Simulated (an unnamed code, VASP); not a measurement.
**Two plane-wave programs on AlN**

```
CELL_PARAMETERS angstrom
0.00000 2.18868 2.18868
2.18868 0.00000 2.18868
2.18868 2.18868 0.00000
ATOMIC_POSITIONS crystal
Al 0.00000 0.00000 0.00000
N 0.25000 0.25000 0.25000
```

Alike in both runs: functional PBEsol; k mesh 10 × 10 × 10; occupations gaussian, width 0.02 eV; no spin polarisation.

The unnamed code relaxed the structure, and its values are those at the end. VASP's run is a single point on that final structure, the one shown.

|  | VASP | unnamed code |
| --- | --- | --- |
| version | VASP 6.6.1 | unnamed code |
| potentials or method | VASP PAW PBE potentials, release 64 (Al, N) | scalar-relativistic, plane waves, PAW |
| plane-wave cutoff (eV) | 600 | 420 |
| valence electrons in the cell | 8 | 8 |

The unnamed code gave:

- gap on the k mesh at the Fermi level (eV): 3.19
- least direct gap on the mesh (eV): 4.06
- pressure (GPa): 0.0

Problem. Which values does VASP return?

Solution. gap on the k mesh at the Fermi level (eV): 3.18; least direct gap on the mesh (eV): 4.08; pressure (GPa): -0.1.

VASP's potentials were made for PBE, not for PBEsol, and the unnamed code warns of the same on its side.

Time and hardware:

|  | unnamed code | VASP |
| --- | --- | --- |
| wall time | 4.9 s | not given |
| run on | 2 threads | 1 core |
| processor | Intel Xeon Platinum 8375C (Ice Lake) | Intel Xeon Platinum 8259CL (Skylake/Cascade Lake) |
| launch command | `dft run input.yaml --threads 2 --pin off --max-ram 5120MiB --backend cpu --events-out ev --progress --plain --runs-dir out` | `mpirun -np 1 vasp_std > vasp.out` |

Each time is that of a single run on a host shared with other jobs, which can slow it. The unnamed code's time covers its whole relaxation, of 6 steps. The unnamed code was a development build. These times show the scale of the cost.
